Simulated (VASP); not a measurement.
# InP (Imm2) in VASP: a series of runs

The runs below take InP through single point, with PBE.

Everything below comes from runs of VASP 6.6.1. Logs are shortened: lines on timing, memory, paths and dates and some standing lists are left out, and cuts for length are marked.

**1. The cell of the first run**

The structure is orthorhombic, space group Imm2 (No. 44). Conventional cell: a = 4.129 Å, b = 4.160 Å, c = 5.861 Å, α = 90.00°, β = 90.00°, γ = 90.00°. In (site symmetry mm2) has 4 P at 2.53 to 2.54 Å within 3.3 Å. Within 3.3 Å of P (site symmetry mm2) lie 4 In at 2.53 to 2.54 Å.

**2. Single point, PBE (strain +0.0075 x Voigt [0, 0, 0, 0, 0, 1])**

File INCAR:

```
PREC     = Accurate       # precision mode
ENCUT    = 520            # plane-wave cutoff, eV
EDIFF    = 1E-6           # SCF threshold, eV
ISMEAR   = 0              # smearing method
SIGMA    = 0.05           # smearing width, eV
LREAL    = F              # projectors in reciprocal space
LASPH    = T              # aspherical terms in the spheres
NELM     = 100            # most SCF steps
ALGO     = Normal         # electronic algorithm
ISIF     = 2              # what is computed and relaxed
LWAVE    = F              # write WAVECAR
LCHARG   = T              # write CHGCAR
GGA      = PE             # functional
LELF     = T              # ELF
LVHAR    = T            
NBANDS   = 16             # bands
```

File KPOINTS:

```
regular mesh
0
Gamma
  8 8 8
```

File POSCAR:

```
InP
1.0
    0.0109893750      2.9305000000      2.9305000000
    2.9305000000      0.0109893750      2.9305000000
    2.9414893750      2.9414893750      0.0000000000
In P
1 1
Direct
    0.0000000000      0.0000000000      0.0000000000
    0.7500000000      0.7500000000      0.7500000000
```

Potentials or basis: VASP PAW PBE potentials, release 64 (In_d, P).

Run with:

```
> cat potpaw_PBE.64/In_d/POTCAR potpaw_PBE.64/P/POTCAR > POTCAR
> mpirun -np 1 vasp_std > vasp.out
```

OUTCAR:

```text
PREC = Accurate
   ENCUT = 520
   EDIFF = 1E-6
   ISMEAR = 0
   LREAL = F
   LASPH = T
   NELM = 100
   ISIF = 2
   GGA = PE

 ion  position               nearest neighbor table
   1  0.000  0.000  0.000-   2 2.53   2 2.53   2 2.54   2 2.54
   2  0.750  0.750  0.750-   1 2.53   1 2.53   1 2.54   1 2.54

  LATTYP: Found a body centered orthorhombic cell.
 ALAT       =     4.1288115214
 B/A-ratio  =     1.0075282309
 C/A-ratio  =     1.4195368255

  Lattice vectors:

 A1 = (   2.9305000000,   0.0109893750,  -2.9305000000)
 A2 = (  -2.9305000000,  -0.0109893750,  -2.9305000000)
 A3 = (   0.0109893750,   2.9305000000,   2.9305000000)

Analysis of symmetry for initial positions (statically):
=====================================================================
 Subroutine PRICEL returns:
 Original cell was already a primitive cell.

 Routine SETGRP: Setting up the symmetry group for a
 body centered orthorhombic supercell.

 Subroutine GETGRP returns: Found  4 space group operations
 (whereof  4 operations were pure point group operations)
 out of a pool of  8 trial point group operations.

The static configuration has the point symmetry C_2v.

Analysis of symmetry for dynamics (positions and initial velocities):
=====================================================================
 Subroutine PRICEL returns:
 Original cell was already a primitive cell.

 Routine SETGRP: Setting up the symmetry group for a
 body centered orthorhombic supercell.

 Subroutine GETGRP returns: Found  4 space group operations
 (whereof  4 operations were pure point group operations)
 out of a pool of  8 trial point group operations.

The dynamic configuration has the point symmetry C_2v.

 Subroutine INISYM returns: Found  4 space group operations
 (whereof  4 operations are pure point group operations),
 and found     1 'primitive' translations

----------------------------------------------------------------------------------------

                                     Primitive cell

  volume of cell :      50.3326

  direct lattice vectors                    reciprocal lattice vectors
     0.010989375  2.930500000  2.930500000    -0.171261579  0.171261579  0.170619348
     2.930500000  0.010989375  2.930500000     0.171261579 -0.171261579  0.170619348
     2.941489375  2.941489375  0.000000000     0.169981916  0.169981916 -0.170619348

  length of vectors
[... 81 lines left out ...]
   NELM   =    100;   NELMIN=  2; NELMDL= -5     # of ELM steps
   EDIFF  = 0.1E-05   stopping-criterion for ELM
   LREAL  =      F    real-space projection
   EDIFFG = 0.1E-04   stopping-criterion for IOM
   NSW    =      0    number of steps for IOM
   IBRION =     -1    ionic relax: 0-MD 1-quasi-New 2-CG
   NFREE  =      0    steps in history (QN), initial steepest desc. (CG)
   ISIF   =      2    stress and relaxation
   ISYM   =      2    0-nonsym 1-usesym 2-fastsym
   POTIM  = 0.5000    time-step for ionic-motion
   TEBEG  =    0.0;   TEEND  =   0.0 temperature during run
   PSTRESS=    0.0 pullay stress
   NELECT =      18.0000    total number of electrons
   NUPDOWN=      -1.0000    fix difference up-down
   EMIN   =  10.00;   EMAX   =-10.00  energy-range for DOS
   EFERMI =   0.00;   METHOD = LEGACY
   ISMEAR =     0;   SIGMA  =   0.05  broadening in eV -4-tet -1-fermi 0-gaus
   EFERMI_NEDOS =   21; number of points for ismear=-14 and -15
   IALGO  =     38    algorithm
   IMIX   =      4    mixing-type and parameters
     AMIX     =   0.40;   BMIX     =  1.00
     AMIX_MAG =   1.60;   BMIX_MAG =  1.00
  volume/ion in A,a.u.               =      25.17       169.83
  Fermi-wavevector in a.u.,A,eV,Ry     =   1.162026  2.195911 18.372018  1.350305
  Thomas-Fermi vector in A             =   2.298592
   LORBIT       =      0    0 simple, 1 ext, 2 COOP (PROOUT), +10 PAW based schemes
   GGA     = PE    functional components
   LHFCALC =     F    Hartree Fock is set to
   AEXX    =    0.0000 exact exchange contribution
   IVDW    =     0    specifies the selected vdW correction
   LEPSILON=     F    determine dielectric tensor
   LRPA    =     F    only Hartree local field effects (RPA)
 non-spin polarized calculation
 Gauss-broadening in eV      SIGMA  =   0.05
  energy-cutoff  :      520.00
  volume of cell :       50.33
 maximum number of plane-waves:      1370
   NGX = 15   NGY = 15   NGZ = 15

 number of electron      18.0000005 magnetization

 Free energy of the ion-electron system (eV)
  ---------------------------------------------------
  ext. energy  EPLUGINS =         0.00000000
  ---------------------------------------------------
  free energy    TOTEN  =        -8.38013286 eV

  energy without entropy =       -8.38013286  energy(sigma->0) =       -8.38013286

 E-fermi :   5.4632     XC(G=0):  -9.2832

 val. band max:        5.1999151629   @ k =   0.0000   0.0000   0.0000
 cond. band min:       5.9004351038   @ k =   0.0000   0.0000   0.0000
 fundamental gap:      0.7005199409
 Fermi energy:         5.4631958923

 k-point     1 :       0.0000    0.0000    0.0000
  band No.  band energies     occupation
      1      -8.9990      2.00000
      2      -8.9972      2.00000
      3      -8.9951      2.00000
      4      -8.8450      2.00000
      5      -8.8449      2.00000
      6      -6.3284      2.00000
[... 433 lines left out ...]
      3      -8.9650      2.00000
      4      -8.8554      2.00000
      5      -8.8347      2.00000
      6      -5.6951      2.00000
[... 8 lines left out ...]
     15      14.6511      0.00000
     16      15.5770      0.00000

 [... further k-points ...]

------------------------ aborting loop because EDIFF is reached ----------------------------------------

  FORCE on cell =-STRESS in cart. coord.  units (eV):
  Direction    XX          YY          ZZ          XY          YZ          ZX
  --------------------------------------------------------------------------------------
  -------------------------------------------------------------------------------------
  Total        1.0305596      1.0305596      1.0301183     -0.1701162     -0.0000000     -0.0000000
  in kB       32.8045899     32.8045899     32.7905432     -5.4151075     -0.0000000     -0.0000000
  external PRESSURE =      32.7999076 kB  Pullay stress =       0.0000000 kB

 VOLUME and BASIS-vectors are now :
 -----------------------------------------------------------------------------
  energy-cutoff  :      520.00
  volume of cell :       50.33
      direct lattice vectors                 reciprocal lattice vectors
     0.010989375  2.930500000  2.930500000    -0.171261579  0.171261579  0.170619348
     2.930500000  0.010989375  2.930500000     0.171261579 -0.171261579  0.170619348
     2.941489375  2.941489375  0.000000000     0.169981916  0.169981916 -0.170619348

 POSITION                                       TOTAL-FORCE (eV/Angst)
 -----------------------------------------------------------------------------------
      0.00000      0.00000      0.00000         0.000000      0.000000     -0.065253
      4.41223      4.41223      4.39575        -0.000000     -0.000000      0.065253
 -----------------------------------------------------------------------------------
    total drift:                                0.000000      0.000000     -0.000018

  FREE ENERGIE OF THE ION-ELECTRON SYSTEM (eV)
  ---------------------------------------------------
  free  energy   TOTEN  =        -8.3801328635 eV

  energy  without entropy=       -8.3801328635  energy(sigma->0) =       -8.38013286
```

OSZICAR:

```text
N       E                     dE             d eps       ncg     rms          rms(c)
DAV:   1     0.113638644731E+03    0.11364E+03   -0.84217E+03  3056   0.124E+03
DAV:   2    -0.102189931134E+01   -0.11466E+03   -0.10944E+03  3384   0.304E+02
DAV:   3    -0.859481205210E+01   -0.75729E+01   -0.75336E+01  3936   0.759E+01
DAV:   4    -0.879357666001E+01   -0.19876E+00   -0.19871E+00  3848   0.132E+01
DAV:   5    -0.880261321179E+01   -0.90366E-02   -0.90364E-02  4496   0.243E+00    0.569E+00
DAV:   6    -0.840840005513E+01    0.39421E+00   -0.62075E-01  4872   0.129E+01    0.342E+00
DAV:   7    -0.837891601116E+01    0.29484E-01   -0.16270E-01  4376   0.321E+00    0.126E+00
DAV:   8    -0.837929436403E+01   -0.37835E-03   -0.15765E-02  3864   0.149E+00    0.327E-01
DAV:   9    -0.837990524752E+01   -0.61088E-03   -0.12957E-03  3944   0.385E-01    0.156E-01
DAV:  10    -0.838005679736E+01   -0.15155E-03   -0.25052E-04  4640   0.213E-01    0.102E-01
DAV:  11    -0.838013357576E+01   -0.76778E-04   -0.12423E-04  3696   0.985E-02    0.462E-02
DAV:  12    -0.838013286346E+01    0.71230E-06   -0.80067E-06  3592   0.266E-02
   1 F= -.83801329E+01 E0= -.83801329E+01  d E =-.547052E-16
```

Wall time 60 s (1 thread of Intel Xeon Platinum 8259CL at 2.50GHz (Skylake/Cascade Lake), shared host); peak memory 0.22 GiB.

Results:

```
Free energy            : -8.3801 eV
Pressure               : 3.3 GPa
Largest force          : 0.065 eV/Å
Band gap on the k mesh : 0.70 eV, direct
```

Forces in eV/Å, atoms in the order of the input:
```
In   0.000  0.000 -0.065
P    0.000  0.000  0.065
```

Levels at points of the mesh, in eV from the valence-band top:
```csv
k point,band 7,band 8,band 9,band 10,band 11,band 12
"(0.00, 0.00, 0.00)",-0.02,-0.01,0.00,0.70,4.03,4.08
"(0.50, 0.00, 0.00)",-5.74,-1.00,-1.00,1.47,4.76,4.81
"(0.50, 0.50, 0.00)",-5.76,-2.36,-2.30,1.75,2.26,9.20
"(0.00, 0.00, 0.50)",-5.74,-0.97,-0.97,1.51,4.79,4.84
"(0.50, 0.00, 0.50)",-5.76,-2.33,-2.33,1.75,2.26,9.19
```

Caveat: the cell differs from its parent crystal (strain +0.0075 x Voigt [0, 0, 0, 0, 0, 1]); spin-orbit coupling is left out, which moves the levels of the heavy elements.

**3. Single point, PBE (strain +0.0025 x Voigt [0, 0, 0, 0, 0, 1])**

File INCAR:

```
PREC = Accurate
ENCUT = 520
EDIFF = 1E-6
ISMEAR = 0
SIGMA = 0.05
LREAL = F
LASPH = T
NELM = 80
ALGO = Normal
ISIF = 2
LWAVE = F
LCHARG = T
GGA = PE
LELF = T
LVHAR = T
NBANDS = 16
```

File KPOINTS:

```
Automatic mesh
0
Gamma
  8 8 8
```

File POSCAR:

```
InP
1.0
    0.0036631250      2.9305000000      2.9305000000
    2.9305000000      0.0036631250      2.9305000000
    2.9341631250      2.9341631250      0.0000000000
In P
1 1
Direct
    0.0000000000      0.0000000000      0.0000000000
    0.7500000000      0.7500000000      0.7500000000
```

Potentials or basis: VASP PAW PBE potentials, release 64 (In_d, P).

Run with:

```
> cat potpaw_PBE.64/In_d/POTCAR potpaw_PBE.64/P/POTCAR > POTCAR
> mpirun -np 1 vasp_std > vasp.out
```

Wall time 64 s (1 thread of Intel Xeon Platinum 8259CL at 2.50GHz (Skylake/Cascade Lake), shared host); peak memory 0.22 GiB.

It converged, with:

```yaml
Free_energy: -8.3807 eV
Pressure: 3.3 GPa
Largest_force: 0.022 eV/Å
Band_gap_on_the_k_mesh: 0.71 eV, direct
```

Forces on the atoms (eV/Å):
```
In   0.000  0.000 -0.022
P    0.000  0.000  0.022
```

Stress tensor (GPa, compression positive):
```
 3.27 -0.18  0.00
-0.18  3.27  0.00
 0.00  0.00  3.27
```

Levels at points of the mesh, in eV from the valence-band top:
```tsv
k point	band 7	band 8	band 9	band 10	band 11	band 12
(0.00, 0.00, 0.00)	-0.01	0.00	0.00	0.71	4.07	4.09
(0.50, 0.00, 0.00)	-5.73	-0.98	-0.98	1.49	4.80	4.81
(0.50, 0.50, 0.00)	-5.75	-2.33	-2.31	1.76	2.26	9.21
(0.00, 0.00, 0.50)	-5.73	-0.97	-0.97	1.50	4.80	4.82
(0.50, 0.00, 0.50)	-5.75	-2.32	-2.32	1.76	2.26	9.21
```

Caveat: the cell differs from its parent crystal (strain +0.0025 x Voigt [0, 0, 0, 0, 0, 1]); spin-orbit coupling is left out, which moves the levels of the heavy elements.
